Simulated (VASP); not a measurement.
# TaS2 in VASP: further runs, part 2 of 3

VASP 6.6.1.

## Step 4: Single point, PBE+D3(BJ)

This run uses another cell than the first one.

The input, INCAR:

```
  PREC = Accurate
  ENCUT = 400
  EDIFF = 1E-6
  ISMEAR = 0
  SIGMA = 0.1
  LREAL = F
  LASPH = T
  NELM = 120
  ALGO = Normal
  ISIF = 2
  LWAVE = F
  LCHARG = F
  LDIPOL = T
  IDIPOL = 3
  DIPOL = 0.5 0.5 0.500
  GGA = PE
  IVDW = 12
  NBANDS = 18
  GGA_COMPAT = F
  NELMDL = -8
```

The input, KPOINTS:

```
Automatic mesh
0
Gamma
  15 15 1
```

The input, POSCAR:

```
TaS2
1.0
    3.3880000000      0.0000000000      0.0000000000
   -1.6940000000      2.9340940680      0.0000000000
    0.0000000000      0.0000000000     32.1803051422
S Ta
2 1
Direct
    0.6666666667      0.3333333333      0.4545529480
    0.3333333333      0.6666666667      0.5454470520
    0.0000000000      0.0000000000      0.5000000000
```

Potentials or basis: VASP PAW PBE potentials, release 64 (S, Ta_pv).

The run is started by

```console
$ cat potpaw_PBE.64/S/POTCAR potpaw_PBE.64/Ta_pv/POTCAR > POTCAR
$ mpirun -np 1 vasp_std > vasp.out
```

OUTCAR:

```text
PREC = Accurate
   ENCUT = 400
   EDIFF = 1E-6
   ISMEAR = 0
   LREAL = F
   LASPH = T
   NELM = 120
   ISIF = 2
   GGA = PE
   IVDW = 12
   NELMDL = -8
 IVDW          = 12

 ion  position               nearest neighbor table
   1  0.667  0.333  0.455-   3 2.44   3 2.44   3 2.44
   2  0.333  0.667  0.545-   3 2.44   3 2.44   3 2.44
   3  0.000  0.000  0.500-   1 2.44   2 2.44   2 2.44   1 2.44   1 2.44   2 2.44

  LATTYP: Found a hexagonal cell.
 ALAT       =     3.3880000000
 C/A-ratio  =     9.4983191093

  Lattice vectors:

 A1 = (   3.3880000000,   0.0000000000,   0.0000000000)
 A2 = (  -1.6940000000,   2.9340940680,   0.0000000000)
 A3 = (   0.0000000000,   0.0000000000,  32.1803051422)

Analysis of symmetry for initial positions (statically):
=====================================================================
 Subroutine PRICEL returns:
 Original cell was already a primitive cell.

 Routine SETGRP: Setting up the symmetry group for a
 hexagonal supercell.

 Subroutine GETGRP returns: Found 12 space group operations
 (whereof 12 operations were pure point group operations)
 out of a pool of 24 trial point group operations.

The static configuration has the point symmetry D_3d.

Analysis of symmetry for dynamics (positions and initial velocities):
=====================================================================
 Subroutine PRICEL returns:
 Original cell was already a primitive cell.

 Routine SETGRP: Setting up the symmetry group for a
 hexagonal supercell.

 Subroutine GETGRP returns: Found 12 space group operations
 (whereof 12 operations were pure point group operations)
 out of a pool of 24 trial point group operations.

The dynamic configuration has the point symmetry D_3d.

 Subroutine INISYM returns: Found 12 space group operations
 (whereof 12 operations are pure point group operations),
 and found     1 'primitive' translations

----------------------------------------------------------------------------------------

                                     Primitive cell

  volume of cell :     319.8951

  direct lattice vectors                    reciprocal lattice vectors
     3.388000000  0.000000000  0.000000000     0.295159386  0.170410351  0.000000000
    -1.694000000  2.934094068  0.000000000     0.000000000  0.340820702  0.000000000
     0.000000000  0.000000000 32.180305142     0.000000000  0.000000000  0.031074907

  length of vectors
     3.388000000  3.388000000 32.180305142     0.340820702  0.340820702  0.031074907

  position of ions in fractional coordinates (direct lattice)
     0.666666667  0.333333333  0.454552948
     0.333333333  0.666666667  0.545447052
     0.000000000  0.000000000  0.500000000

  ion indices of the primitive-cell ions
   primitive index   ion index
                 1           1
                 2           2
                 3           3

----------------------------------------------------------------------------------------

 KPOINTS: Automatic mesh

Automatic generation of k-mesh.
 Grid dimensions read from file:
 generate k-points for:   15   15    1

 Generating k-lattice:

  Cartesian coordinates                     Fractional coordinates (reciprocal lattice)
[... 21 lines left out ...]
  0.266667  0.000000  0.000000      6.000000
  0.333333 -0.000000  0.000000      6.000000
[... 16 lines left out ...]
  0.333333  0.200000  0.000000     12.000000
  0.400000  0.200000  0.000000      6.000000
 [... further k-points ...]
   k-points           NKPTS =     27   k-points in BZ     NKDIM =     27   number of bands    NBANDS=     18
   number of dos      NEDOS =    301   number of ions     NIONS =      3
   total plane-waves  NPLWV = 120960
   dimension x,y,z NGX =    24 NGY =   24 NGZ =  210
   dimension x,y,z NGXF=    48 NGYF=   48 NGZF=  420
   ions per type =               2   1
   NGX,Y,Z   is equivalent  to a cutoff of  11.78, 11.78, 10.85 a.u.
   NGXF,Y,Z  is equivalent  to a cutoff of  23.55, 23.55, 21.70 a.u.
 SYSTEM =  unknown system
   PREC   = accura    normal or accurate (medium, high low for compatibility)
   ISTART =      0    job   : 0-new  1-cont  2-samecut
   ICHARG =      2    charge: 1-file 2-atom 10-const
   ISPIN  =      1    spin polarized calculation?
   LNONCOLLINEAR =      F non collinear calculations
   LSORBIT =      F    spin-orbit coupling
   LASPH  =      T    aspherical Exc in radial PAW
   ENCUT  =  400.0 eV  29.40 Ry    5.42 a.u.   5.52  5.52 52.48*2*pi/ulx,y,z
   NELM   =    120;   NELMIN=  2; NELMDL= -8     # of ELM steps
   EDIFF  = 0.1E-05   stopping-criterion for ELM
   LREAL  =      F    real-space projection
   EDIFFG = 0.1E-04   stopping-criterion for IOM
   NSW    =      0    number of steps for IOM
   IBRION =     -1    ionic relax: 0-MD 1-quasi-New 2-CG
   NFREE  =      0    steps in history (QN), initial steepest desc. (CG)
   ISIF   =      2    stress and relaxation
   ISYM   =      2    0-nonsym 1-usesym 2-fastsym
   POTIM  = 0.5000    time-step for ionic-motion
   TEBEG  =    0.0;   TEEND  =   0.0 temperature during run
   PSTRESS=    0.0 pullay stress
   NELECT =      23.0000    total number of electrons
   NUPDOWN=      -1.0000    fix difference up-down
   EMIN   =  10.00;   EMAX   =-10.00  energy-range for DOS
   EFERMI =   0.00;   METHOD = LEGACY
   ISMEAR =     0;   SIGMA  =   0.10  broadening in eV -4-tet -1-fermi 0-gaus
   EFERMI_NEDOS =   21; number of points for ismear=-14 and -15
   IALGO  =     38    algorithm
   IMIX   =      4    mixing-type and parameters
     AMIX     =   0.40;   BMIX     =  1.00
     AMIX_MAG =   1.60;   BMIX_MAG =  1.00
  volume/ion in A,a.u.               =     106.63       719.59
  Fermi-wavevector in a.u.,A,eV,Ry     =   0.680740  1.286413  6.305043  0.463408
  Thomas-Fermi vector in A             =   1.759319
   LORBIT       =      0    0 simple, 1 ext, 2 COOP (PROOUT), +10 PAW based schemes
   GGA     = PE    functional components
   LHFCALC =     F    Hartree Fock is set to
   AEXX    =    0.0000 exact exchange contribution
   IVDW    =    12    specifies the selected vdW correction
   LEPSILON=     F    determine dielectric tensor
   LRPA    =     F    only Hartree local field effects (RPA)
 non-spin polarized calculation
 Gauss-broadening in eV      SIGMA  =   0.10
  energy-cutoff  :      400.00
  volume of cell :      319.90
 maximum number of plane-waves:      5913
 NGX is ok and might be reduce to    24

 number of electron      23.0000009 magnetization

 dipolmoment           0.000000      0.000000     -0.000000 electrons x Angstroem

 Free energy of the ion-electron system (eV)
  ---------------------------------------------------
  ext. energy  EPLUGINS =         0.00000000
  ---------------------------------------------------
  free energy    TOTEN  =       -23.08251648 eV

  energy without entropy =      -23.07291136  energy(sigma->0) =      -23.07771392

 E-fermi :  -3.1152     XC(G=0):  -2.2301

 val. band max:       -3.1156196815   @ k =   0.1333   0.0000   0.0000
 cond. band min:      -3.0615165487   @ k =   0.2667   0.1333   0.0000
 fundamental gap:      0.0541031328
 Fermi energy:        -3.1151993033

 k-point     1 :       0.0000    0.0000    0.0000
  band No.  band energies     occupation
      1     -38.4840      2.00000
      2     -38.4840      2.00000
      3     -38.4812      2.00000
      4     -18.0152      2.00000
      5     -16.3458      2.00000
      6      -9.3678      2.00000
[... 481 lines left out ...]
      5     -15.9130      2.00000
      6      -9.4577      2.00000
[... 10 lines left out ...]
     17       3.5532      0.00000
     18       3.6028      0.00000

 [... further k-points ...]

------------------------ aborting loop because EDIFF is reached ----------------------------------------

 vacuum level on the upper side and lower side of the slab       (xc-potential included)        -0.010        -0.010

 Edisp (eV)   -0.84574

 E8    (eV) :    -0.3864

  FORCE on cell =-STRESS in cart. coord.  units (eV):
  Direction    XX          YY          ZZ          XY          YZ          ZX
  --------------------------------------------------------------------------------------
  -------------------------------------------------------------------------------------
  Total       0.52246     0.52246     2.87867     0.00000     0.00000    -0.00000
  in kB       2.61670     2.61670    14.41768     0.00000     0.00000    -0.00000
  external pressure =        6.55 kB  Pullay stress =        0.00 kB

 VOLUME and BASIS-vectors are now :
 -----------------------------------------------------------------------------
  energy-cutoff  :      400.00
  volume of cell :      319.90
      direct lattice vectors                 reciprocal lattice vectors
     3.388000000  0.000000000  0.000000000     0.295159386  0.170410351  0.000000000
    -1.694000000  2.934094068  0.000000000     0.000000000  0.340820702  0.000000000
     0.000000000  0.000000000 32.180305142     0.000000000  0.000000000  0.031074907

 POSITION                                       TOTAL-FORCE (eV/Angst)
 -----------------------------------------------------------------------------------
      1.69400      0.97803     14.62765         0.000000     -0.000000     -0.993412
     -0.00000      1.95606     17.55265         0.000000      0.000000      0.993412
      0.00000      0.00000     16.09015        -0.000000      0.000000      0.000000
 -----------------------------------------------------------------------------------
    total drift:                               -0.000000     -0.000000      0.000000

  FREE ENERGIE OF THE ION-ELECTRON SYSTEM (eV)
  ---------------------------------------------------
  free  energy   TOTEN  =       -23.9282537317 eV

  energy  without entropy=      -23.9186486099  energy(sigma->0) =      -23.92345117

 vacuum level on the upper side and lower side of the slab         1.905         1.905
```

OSZICAR:

```text
N       E                     dE             d eps       ncg     rms          rms(c)
DAV:   1     0.127333089994E+03    0.12733E+03   -0.88550E+03  1204   0.731E+02
DAV:   2    -0.935521045273E+01   -0.13669E+03   -0.13172E+03  1312   0.173E+02
DAV:   3    -0.244914448684E+02   -0.15136E+02   -0.15067E+02  1324   0.589E+01
[... 17 lines left out ...]
DAV:  21    -0.230824951321E+02   -0.33663E-04   -0.14388E-06  1034   0.370E-03    0.147E-03
DAV:  22    -0.230825109110E+02   -0.15779E-04   -0.53572E-07  1014   0.241E-03    0.652E-04
DAV:  23    -0.230825141019E+02   -0.31909E-05   -0.88870E-08  1066   0.984E-04    0.803E-04
DAV:  24    -0.230825158619E+02   -0.17601E-05   -0.36567E-08   968   0.635E-04    0.244E-04
DAV:  25    -0.230825164830E+02   -0.62104E-06   -0.11503E-08   972   0.320E-04
   1 F= -.23928254E+02 E0= -.23923451E+02  d E =-.960512E-02
```

stdout:

```text
POSCAR found type information on POSCAR S Ta
 POSCAR found :  2 types and       3 ions
 scaLAPACK will be used
 LDA part: xc-table for (Slater+PW92), standard interpolation
 POSCAR, INCAR and KPOINTS ok, starting setup
 FFT: planning ... GRIDC
 FFT: planning ... GRID_SOFT
 FFT: planning ... GRID
 WAVECAR not read
 entering main loop
```

It used 200 s of CPU time on 1 thread of Intel Xeon 8481C, on a shared host.

What came out:

```
Free energy                : -23.9283 eV
Largest force              : 0.993 eV/Å
Band gap on the k mesh     : zero (an odd number of electrons rules out a gap without spin polarisation)
Dispersion energy per atom : -0.282 eV
```

Forces on the atoms (eV/Å):
```
S    0.000  0.000 -0.993
S    0.000  0.000  0.993
Ta   0.000  0.000  0.000
```

Caveat: spin-orbit coupling is left out, which moves the levels of the heavy elements; an odd number of electrons without spin polarisation forces a metal; a magnetic or distorted state may lie lower.

## Step 5: Single point, PBE+D3(BJ)

This run uses another cell than the first one.

The input, INCAR:

```
  ALGO = Normal
  DIPOL = 0.5 0.5 0.500
  EDIFF = 1E-6
  ENCUT = 400
  GGA = PE
  GGA_COMPAT = False
  IDIPOL = 3
  ISIF = 2
  ISMEAR = 0
  IVDW = 12
  LASPH = True
  LCHARG = False
  LDIPOL = True
  LREAL = False
  LWAVE = False
  NBANDS = 18
  NELM = 120
  NELMDL = -8
  PREC = Accurate
  SIGMA = 0.1
```

The input, KPOINTS:

```
k-points
0
Gamma
  15 15 1
```

The input, POSCAR:

```
TaS2
1.0
    3.3880000000      0.0000000000      0.0000000000
   -1.6940000000      2.9340940680      0.0000000000
    0.0000000000      0.0000000000     32.1803051422
S Ta
2 1
Direct
    0.6666666667      0.3333333333      0.4520669555
    0.3333333333      0.6666666667      0.5479330445
    0.0000000000      0.0000000000      0.5000000000
```

Potentials or basis: VASP PAW PBE potentials, release 64 (S, Ta_pv).

The run is started by

```console
$ cat potpaw_PBE.64/S/POTCAR potpaw_PBE.64/Ta_pv/POTCAR > POTCAR
$ mpirun -np 1 vasp_std > vasp.out
```

OUTCAR:

```text
EDIFF = 1E-6
   ENCUT = 400
   GGA = PE
   ISIF = 2
   ISMEAR = 0
   IVDW = 12
   LASPH = True
   LREAL = False
   NELM = 120
   NELMDL = -8
   PREC = Accurate
 IVDW          = 12

 ion  position               nearest neighbor table
   1  0.667  0.333  0.452-   3 2.49   3 2.49   3 2.49
   2  0.333  0.667  0.548-   3 2.49   3 2.49   3 2.49
   3  0.000  0.000  0.500-   1 2.49   2 2.49   2 2.49   1 2.49   1 2.49   2 2.49

  LATTYP: Found a hexagonal cell.
 ALAT       =     3.3880000000
 C/A-ratio  =     9.4983191093

  Lattice vectors:

 A1 = (   3.3880000000,   0.0000000000,   0.0000000000)
 A2 = (  -1.6940000000,   2.9340940680,   0.0000000000)
 A3 = (   0.0000000000,   0.0000000000,  32.1803051422)

Analysis of symmetry for initial positions (statically):
=====================================================================
 Subroutine PRICEL returns:
 Original cell was already a primitive cell.

 Routine SETGRP: Setting up the symmetry group for a
 hexagonal supercell.

 Subroutine GETGRP returns: Found 12 space group operations
 (whereof 12 operations were pure point group operations)
 out of a pool of 24 trial point group operations.

The static configuration has the point symmetry D_3d.

Analysis of symmetry for dynamics (positions and initial velocities):
=====================================================================
 Subroutine PRICEL returns:
 Original cell was already a primitive cell.

 Routine SETGRP: Setting up the symmetry group for a
 hexagonal supercell.

 Subroutine GETGRP returns: Found 12 space group operations
 (whereof 12 operations were pure point group operations)
 out of a pool of 24 trial point group operations.

The dynamic configuration has the point symmetry D_3d.

 Subroutine INISYM returns: Found 12 space group operations
 (whereof 12 operations are pure point group operations),
 and found     1 'primitive' translations

----------------------------------------------------------------------------------------
[... 120 lines left out ...]
   GGA     = PE    functional components
   LHFCALC =     F    Hartree Fock is set to
   AEXX    =    0.0000 exact exchange contribution
   IVDW    =    12    specifies the selected vdW correction
   LEPSILON=     F    determine dielectric tensor
   LRPA    =     F    only Hartree local field effects (RPA)
 non-spin polarized calculation
 Gauss-broadening in eV      SIGMA  =   0.10
  energy-cutoff  :      400.00
  volume of cell :      319.90
 maximum number of plane-waves:      5913
 NGX is ok and might be reduce to    24

 number of electron      23.0000009 magnetization

 dipolmoment           0.000000      0.000000     -0.000000 electrons x Angstroem

 Free energy of the ion-electron system (eV)
  ---------------------------------------------------
  ext. energy  EPLUGINS =         0.00000000
  ---------------------------------------------------
  free energy    TOTEN  =       -23.15161882 eV

  energy without entropy =      -23.14412259  energy(sigma->0) =      -23.14787070

 E-fermi :  -3.1726     XC(G=0):  -2.2636

 val. band max:       -3.2466446811   @ k =   0.3333   0.1333   0.0000
 cond. band min:      -3.1388760621   @ k =   0.2667   0.1333   0.0000
 fundamental gap:      0.1077686190
 Fermi energy:        -3.1725659116

 k-point     1 :       0.0000    0.0000    0.0000
  band No.  band energies     occupation
      1     -38.5675      2.00000
      2     -38.5675      2.00000
      3     -38.5644      2.00000
      4     -17.7468      2.00000
      5     -16.3371      2.00000
      6      -9.2911      2.00000
[... 481 lines left out ...]
      5     -15.7660      2.00000
      6      -9.2324      2.00000
[... 10 lines left out ...]
     17       3.1869      0.00000
     18       3.4294      0.00000

 [... further k-points ...]

------------------------ aborting loop because EDIFF is reached ----------------------------------------

 vacuum level on the upper side and lower side of the slab       (xc-potential included)        -0.006        -0.006

 Edisp (eV)   -0.83181

 E8    (eV) :    -0.3800

  FORCE on cell =-STRESS in cart. coord.  units (eV):
  Direction    XX          YY          ZZ          XY          YZ          ZX
  --------------------------------------------------------------------------------------
  -------------------------------------------------------------------------------------
  Total      -1.40618    -1.40618    -0.89110     0.00000     0.00000     0.00000
  in kB      -7.04275    -7.04275    -4.46305     0.00000     0.00000     0.00000
  external pressure =       -6.18 kB  Pullay stress =        0.00 kB

 VOLUME and BASIS-vectors are now :
 -----------------------------------------------------------------------------
  energy-cutoff  :      400.00
  volume of cell :      319.90
      direct lattice vectors                 reciprocal lattice vectors
     3.388000000  0.000000000  0.000000000     0.295159386  0.170410351  0.000000000
    -1.694000000  2.934094068  0.000000000     0.000000000  0.340820702  0.000000000
     0.000000000  0.000000000 32.180305142     0.000000000  0.000000000  0.031074907

 POSITION                                       TOTAL-FORCE (eV/Angst)
 -----------------------------------------------------------------------------------
      1.69400      0.97803     14.54765         0.000000      0.000000      0.280681
     -0.00000      1.95606     17.63265        -0.000000      0.000000     -0.280681
      0.00000      0.00000     16.09015        -0.000000     -0.000000      0.000000
 -----------------------------------------------------------------------------------
    total drift:                               -0.000000      0.000000     -0.000000

  FREE ENERGIE OF THE ION-ELECTRON SYSTEM (eV)
  ---------------------------------------------------
  free  energy   TOTEN  =       -23.9834285149 eV

  energy  without entropy=      -23.9759322804  energy(sigma->0) =      -23.97968040

 vacuum level on the upper side and lower side of the slab         1.914         1.914
```

OSZICAR:

```text
N       E                     dE             d eps       ncg     rms          rms(c)
DAV:   1     0.124853984145E+03    0.12485E+03   -0.88286E+03  1204   0.731E+02
DAV:   2    -0.948737630338E+01   -0.13434E+03   -0.12961E+03  1316   0.172E+02
DAV:   3    -0.246416118232E+02   -0.15154E+02   -0.15027E+02  1372   0.585E+01
[... 17 lines left out ...]
DAV:  21    -0.231515956482E+02   -0.21289E-04   -0.79435E-07  1130   0.320E-03    0.259E-03
DAV:  22    -0.231516122229E+02   -0.16575E-04   -0.53399E-07   976   0.257E-03    0.106E-03
DAV:  23    -0.231516155500E+02   -0.33271E-05   -0.85961E-08  1054   0.122E-03    0.815E-04
DAV:  24    -0.231516180301E+02   -0.24801E-05   -0.65318E-08   984   0.751E-04    0.183E-04
DAV:  25    -0.231516188221E+02   -0.79207E-06   -0.14840E-08  1004   0.368E-04
   1 F= -.23983429E+02 E0= -.23979680E+02  d E =-.749623E-02
```

Run time: 2.8 min. Hardware: 1 thread of Intel Xeon 8481C, shared host; peak memory 0.4 GiB.

What came out:

```yaml
Free_energy: -23.9834 eV
Largest_force: 0.281 eV/Å
Band_gap_on_the_k_mesh: zero (an odd number of electrons rules out a gap without spin polarisation)
Dispersion_energy_per_atom: -0.277 eV
```

Forces on the atoms (eV/Å):
```
S    0.000  0.000  0.281
S    0.000  0.000 -0.281
Ta   0.000  0.000  0.000
```

Caveat: spin-orbit coupling is left out, which moves the levels of the heavy elements; an odd number of electrons without spin polarisation forces a metal; a magnetic or distorted state may lie lower.

(Part 2 of 3 ends here.)

The gap in the log of VASP goes by the Fermi energy; the results here count the filled bands.